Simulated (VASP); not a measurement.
# MgS (R3m) in VASP: notebook, part 2 of 2

VASP 6.6.1. Earlier steps stand in the parts before.

## 3. Relaxation of the atoms, PBEsol (strained cell)

INCAR

```
SYSTEM = MgS
PREC = Accurate
ENCUT = 520
EDIFF = 1E-7
ISMEAR = 0
SIGMA = 0.02
LREAL = .FALSE.
LASPH = .TRUE.
NELM = 120
ALGO = Normal
ISIF = 2
LWAVE = .FALSE.
LCHARG = .FALSE.
GGA = PS
IBRION = 2
NSW = 60
EDIFFG = -0.002
GGA_COMPAT = .FALSE.
NELMIN = 4
```

KPOINTS

```
Automatic mesh
0
G
  6 6 6
  0 0 0
```

POSCAR

```
MgS
1.0
   -0.0235475128      2.8092182776      2.8092182776
    2.8092182776     -0.0235475128      2.8092182776
    2.8092182776      2.8092182776     -0.0235475128
Mg S
1 1
Direct
    0.0000000000      0.0000000000      0.0000000000
    0.2500000000      0.2500000000      0.2500000000
```

Potentials or basis: VASP PAW PBE potentials, release 64 (Mg, S).

On the command line:

```sh
> cat potpaw_PBE.64/Mg/POTCAR potpaw_PBE.64/S/POTCAR > POTCAR
> mpirun -np 1 vasp_std > vasp.out
```

OUTCAR:

```text
SYSTEM = MgS
   PREC = Accurate
   ENCUT = 520
   EDIFF = 1E-7
   ISMEAR = 0
   LREAL = .FALSE.
   LASPH = .TRUE.
   NELM = 120
   ISIF = 2
   GGA = PS
   IBRION = 2
   NSW = 60
   EDIFFG = -0.002
   NELMIN = 4

 ion  position               nearest neighbor table
   1  0.000  0.000  0.000-   2 2.42   2 2.45   2 2.45   2 2.45
   2  0.250  0.250  0.250-   1 2.42   1 2.45   1 2.45   1 2.45

  LATTYP: Found a trigonal (rhomboedric) cell.
 ALAT       =     3.9729043718
 COS(alpha) =     0.4916005000

  Lattice vectors:

 A1 = (  -0.0235475128,   2.8092182776,   2.8092182776)
 A2 = (   2.8092182776,  -0.0235475128,   2.8092182776)
 A3 = (   2.8092182776,   2.8092182776,  -0.0235475128)

Analysis of symmetry for initial positions (statically):
=====================================================================
 Subroutine PRICEL returns:
 Original cell was already a primitive cell.

 Routine SETGRP: Setting up the symmetry group for a
 trigonal (rhombohedral) supercell.

 Subroutine GETGRP returns: Found  6 space group operations
 (whereof  6 operations were pure point group operations)
 out of a pool of 12 trial point group operations.

The static configuration has the point symmetry C_3v.

Analysis of symmetry for dynamics (positions and initial velocities):
=====================================================================
 Subroutine PRICEL returns:
 Original cell was already a primitive cell.

 Routine SETGRP: Setting up the symmetry group for a
 trigonal (rhombohedral) supercell.

 Subroutine GETGRP returns: Found  6 space group operations
 (whereof  6 operations were pure point group operations)
 out of a pool of 12 trial point group operations.

The dynamic configuration has the point symmetry C_3v.

 Subroutine INISYM returns: Found  6 space group operations
 (whereof  6 operations are pure point group operations),
 and found     1 'primitive' translations

----------------------------------------------------------------------------------------

                                     Primitive cell

  volume of cell :      44.8965

  direct lattice vectors                    reciprocal lattice vectors
    -0.023547513  2.809218278  2.809218278    -0.175763074  0.177248814  0.177248814
     2.809218278 -0.023547513  2.809218278     0.177248814 -0.175763074  0.177248814
     2.809218278  2.809218278 -0.023547513     0.177248814  0.177248814 -0.175763074

  length of vectors
     3.972904372  3.972904372  3.972904372     0.306148563  0.306148563  0.306148563

  position of ions in fractional coordinates (direct lattice)
     0.000000000  0.000000000  0.000000000
     0.250000000  0.250000000  0.250000000

  ion indices of the primitive-cell ions
   primitive index   ion index
                 1           1
                 2           2

----------------------------------------------------------------------------------------

 KPOINTS: Automatic mesh

Automatic generation of k-mesh.
 Grid dimensions read from file:
[... 49 lines left out ...]
   total plane-waves  NPLWV =  27000
   dimension x,y,z NGX =    30 NGY =   30 NGZ =   30
   dimension x,y,z NGXF=    60 NGYF=   60 NGZF=   60
   ions per type =               1   1
   NGX,Y,Z   is equivalent  to a cutoff of  12.55, 12.55, 12.55 a.u.
   NGXF,Y,Z  is equivalent  to a cutoff of  25.11, 25.11, 25.11 a.u.
 SYSTEM =  MgS
   PREC   = accura    normal or accurate (medium, high low for compatibility)
   ISTART =      0    job   : 0-new  1-cont  2-samecut
   ICHARG =      2    charge: 1-file 2-atom 10-const
   ISPIN  =      1    spin polarized calculation?
   LNONCOLLINEAR =      F non collinear calculations
   LSORBIT =      F    spin-orbit coupling
   LASPH  =      T    aspherical Exc in radial PAW
   ENCUT  =  520.0 eV  38.22 Ry    6.18 a.u.   7.39  7.39  7.39*2*pi/ulx,y,z
   NELM   =    120;   NELMIN=  4; NELMDL= -5     # of ELM steps
   EDIFF  = 0.1E-06   stopping-criterion for ELM
   LREAL  =      F    real-space projection
   EDIFFG = -.2E-02   stopping-criterion for IOM
   NSW    =     60    number of steps for IOM
   IBRION =      2    ionic relax: 0-MD 1-quasi-New 2-CG
   NFREE  =      1    steps in history (QN), initial steepest desc. (CG)
   ISIF   =      2    stress and relaxation
   ISYM   =      2    0-nonsym 1-usesym 2-fastsym
   POTIM  = 0.5000    time-step for ionic-motion
   TEBEG  =    0.0;   TEEND  =   0.0 temperature during run
   PSTRESS=    0.0 pullay stress
   NELECT =       8.0000    total number of electrons
   NUPDOWN=      -1.0000    fix difference up-down
   EMIN   =  10.00;   EMAX   =-10.00  energy-range for DOS
   EFERMI =   0.00;   METHOD = LEGACY
   ISMEAR =     0;   SIGMA  =   0.02  broadening in eV -4-tet -1-fermi 0-gaus
   EFERMI_NEDOS =   21; number of points for ismear=-14 and -15
   IALGO  =     38    algorithm
   IMIX   =      4    mixing-type and parameters
     AMIX     =   0.40;   BMIX     =  1.00
     AMIX_MAG =   1.60;   BMIX_MAG =  1.00
  volume/ion in A,a.u.               =      22.45       151.49
  Fermi-wavevector in a.u.,A,eV,Ry     =   0.921228  1.740869 11.546739  0.848661
  Thomas-Fermi vector in A             =   2.046621
   LORBIT       =      0    0 simple, 1 ext, 2 COOP (PROOUT), +10 PAW based schemes
   GGA     = PS    functional components
   LHFCALC =     F    Hartree Fock is set to
   AEXX    =    0.0000 exact exchange contribution
   IVDW    =     0    specifies the selected vdW correction
   LEPSILON=     F    determine dielectric tensor
   LRPA    =     F    only Hartree local field effects (RPA)
 conjugate gradient relaxation of ions
 non-spin polarized calculation
 Gauss-broadening in eV      SIGMA  =   0.02
  energy-cutoff  :      520.00
  volume of cell :       44.90
 maximum number of plane-waves:      1243
 NGX is ok and might be reduce to    30

--------------------------------------- Ionic step        1  -------------------------------------------

 number of electron       8.0000001 magnetization

 Free energy of the ion-electron system (eV)
  ---------------------------------------------------
  ext. energy  EPLUGINS =         0.00000000
  ---------------------------------------------------
  free energy    TOTEN  =        -8.91526112 eV

  energy without entropy =       -8.91526112  energy(sigma->0) =       -8.91526112

------------------------ aborting loop because EDIFF is reached ----------------------------------------

  FORCE on cell =-STRESS in cart. coord.  units (eV):
  Direction    XX          YY          ZZ          XY          YZ          ZX
  --------------------------------------------------------------------------------------
  -------------------------------------------------------------------------------------
  Total        0.0664769      0.0664769      0.0664769      0.1275869      0.1275869      0.1275869
  in kB        2.3722955      2.3722955      2.3722955      4.5530641      4.5530641      4.5530641
  external PRESSURE =       2.3722955 kB  Pullay stress =       0.0000000 kB
[... 59 lines left out ...]
--------------------------------------- Ionic step        3  -------------------------------------------

 number of electron       8.0000001 magnetization

 Free energy of the ion-electron system (eV)
  ---------------------------------------------------
  ext. energy  EPLUGINS =         0.00000000
  ---------------------------------------------------
  free energy    TOTEN  =        -8.91603865 eV

  energy without entropy =       -8.91603865  energy(sigma->0) =       -8.91603865

 E-fermi :   1.2755     XC(G=0):  -8.6177

 val. band max:        1.1192355573   @ k =   0.0000   0.0000   0.0000
 cond. band min:       4.4137429503   @ k =   0.0000   0.0000   0.0000
 fundamental gap:      3.2945073930
 Fermi energy:         1.2755082364

 k-point     1 :       0.0000    0.0000    0.0000
  band No.  band energies     occupation
      1     -10.2360      2.00000
      2       1.0440      2.00000
      3       1.0440      2.00000
      4       1.1192      2.00000
      5       4.4137      0.00000
      6       8.9122      0.00000
      7       8.9122      0.00000
      8       9.0832      0.00000
[... 243 lines left out ...]
 k-point    24 :      -0.3333    0.5000    0.1667
  band No.  band energies     occupation
      1      -9.2899      2.00000
      2      -1.4970      2.00000
      3      -0.5393      2.00000
      4      -0.2349      2.00000
      5       5.8931      0.00000
      6       7.8555      0.00000
      7      10.3462      0.00000
      8      10.4853      0.00000

 [... further k-points ...]

------------------------ aborting loop because EDIFF is reached ----------------------------------------

  FORCE on cell =-STRESS in cart. coord.  units (eV):
  Direction    XX          YY          ZZ          XY          YZ          ZX
  --------------------------------------------------------------------------------------
  -------------------------------------------------------------------------------------
  Total        0.0612050      0.0612050      0.0612050      0.0634342      0.0634342      0.0634342
  in kB        2.1841624      2.1841624      2.1841624      2.2637123      2.2637123      2.2637123
  external PRESSURE =       2.1841624 kB  Pullay stress =       0.0000000 kB
[... 17 lines left out ...]
  FREE ENERGIE OF THE ION-ELECTRON SYSTEM (eV)
  ---------------------------------------------------
  free  energy   TOTEN  =        -8.9160386510 eV

  energy  without entropy=       -8.9160386510  energy(sigma->0) =       -8.91603865

 reached required accuracy - stopping structural energy minimisation
```

CONTCAR:

```text
MgS
   1.00000000000000
    -0.0235475128000000    2.8092182775999999    2.8092182775999999
     2.8092182775999999   -0.0235475128000000    2.8092182775999999
     2.8092182775999999    2.8092182775999999   -0.0235475128000000
  Mg              S
     1     1
Direct
     0.9991456881372871    0.9991456881372871    0.9991456881372871
     0.2508543118627130    0.2508543118627130    0.2508543118627130

  0.00000000E+00  0.00000000E+00  0.00000000E+00
  0.00000000E+00  0.00000000E+00  0.00000000E+00
```

It took 23 s on 1 thread of Intel Xeon 8481C, shared host; peak memory 0.17 GiB.

Results:

| Item | Value |
| --- | --- |
| Free energy | -8.9160 eV |
| Energy gained by relaxing | 0.4 meV/atom |
| Ionic steps | 3 |
| Pressure after relaxing | 0.2 GPa |
| Band gap on the k mesh | 3.29 eV |

The path:
```csv
step,energy change (eV),largest force (eV/Å),pressure (GPa)
1,0.0000,0.0965,0.24
2,-0.0006,0.0408,0.23
3,-0.0008,0.0011,0.22
```

Final structure:
```cif
data_structure
_symmetry_space_group_name_H-M 'P 1'
_symmetry_Int_Tables_number 1
_cell_length_a 3.9729
_cell_length_b 3.9729
_cell_length_c 3.9729
_cell_angle_alpha 60.554
_cell_angle_beta 60.554
_cell_angle_gamma 60.554
_cell_volume 44.90
loop_
_atom_site_label
_atom_site_type_symbol
_atom_site_fract_x
_atom_site_fract_y
_atom_site_fract_z
_atom_site_occupancy
Mg1 Mg 0.99915 0.99915 0.99915 1
S1 S 0.25085 0.25085 0.25085 1
```

Caveat: the cell differs from its parent crystal (strained cell); the PAW data sets were made with another functional, which shifts forces and pressure a little. A k mesh can miss the band edges.

## 4. Relaxation of the atoms, PBEsol (strained cell)

INCAR

```
PREC = Accurate
ENCUT = 520
EDIFF = 1E-7
ISMEAR = 0
SIGMA = 0.02
LREAL = False
LASPH = True
NELM = 120
ALGO = Normal
ISIF = 2
LWAVE = False
LCHARG = False
GGA = PS
IBRION = 2
NSW = 60
EDIFFG = -0.002
GGA_COMPAT = False
NELMIN = 4
```

KPOINTS

```
regular mesh
0
Gamma
  6 6 6
```

POSCAR

```
MgS
1.0
   -0.0244238373      2.8096564399      2.8096564399
    2.8096564399     -0.0244238373      2.8096564399
    2.8096564399      2.8096564399     -0.0244238373
Mg S
1 1
Direct
   -0.0008402951     -0.0008402951     -0.0008402951
    0.2508402951      0.2508402951      0.2508402951
```

On the command line:

```sh
> cat potpaw_PBE.64/Mg/POTCAR potpaw_PBE.64/S/POTCAR > POTCAR
> mpirun -np 1 vasp_std > vasp.out
```

It used 15 s of CPU time on 1 thread of Intel Xeon 8481C (shared host).

It converged, with:

```
Free energy               : -8.9160 eV
Energy gained by relaxing : 0.0 meV/atom
Ionic steps               : 2
Pressure after relaxing   : 0.2 GPa
Band gap on the k mesh    : 3.29 eV
```

Stress tensor (GPa, compression positive):
```
0.16 0.24 0.24
0.24 0.16 0.24
0.24 0.24 0.16
```

Final structure:
```
Mg S
1.0
    -0.02442    2.80966    2.80966
     2.80966   -0.02442    2.80966
     2.80966    2.80966   -0.02442
Mg S
1 1
Direct
  0.99914 0.99914 0.99914
  0.25086 0.25086 0.25086
```

Levels at points of the mesh, in eV from the valence-band top:
| k point | band 1 | band 2 | band 3 | band 4 | band 5 | band 6 | band 7 | band 8 |
| --- | --- | --- | --- | --- | --- | --- | --- | --- |
| (0.00, 0.00, 0.00) | -11.35 | -0.08 | -0.08 | 0.00 | 3.29 | 7.79 | 7.79 | 7.96 |
| (0.50, 0.00, 0.00) | -10.65 | -3.28 | -0.39 | -0.35 | 5.00 | 7.48 | 7.57 | 8.41 |
| (0.50, 0.50, 0.00) | -10.42 | -2.93 | -1.15 | -1.07 | 3.65 | 5.51 | 11.06 | 12.17 |
| (0.50, 0.50, 0.50) | -10.62 | -3.24 | -0.43 | -0.43 | 4.92 | 7.43 | 7.43 | 8.42 |

Caveat: the cell differs from its parent crystal (strained cell); the PAW data sets were made with another functional, which shifts forces and pressure a little. A k mesh can miss the band edges.

## 5. The runs side by side

| task | cell | cutoff (eV) | smearing | gap on the mesh (eV) | pressure (GPa) |
| --- | --- | --- | --- | --- | --- |
| single point | a = 3.974 Å, angles 60.6°, 2 atoms, atomic positions A | 600 | gaussian 0.01 eV | 3.29 | 0.2 |
| relaxation of the atoms | atoms relaxed from a = 3.973 Å, angles 60.6°, 2 atoms, atomic positions B | 520 | gaussian 0.02 eV | 3.29 | 0.2 |
| relaxation of the atoms | atoms relaxed from a = 3.974 Å, angles 60.6°, 2 atoms, atomic positions A | 520 | gaussian 0.02 eV | 3.29 | 0.2 |

Alike in all rows: level PBEsol; potentials or basis VASP PAW PBE potentials, release 64 (Mg, S); no spin polarisation; k mesh 6 × 6 × 6.

Caveats: the PAW data sets were made with another functional, which shifts forces and pressure a little.

Absolute energies hang on the potentials; compare differences alone.
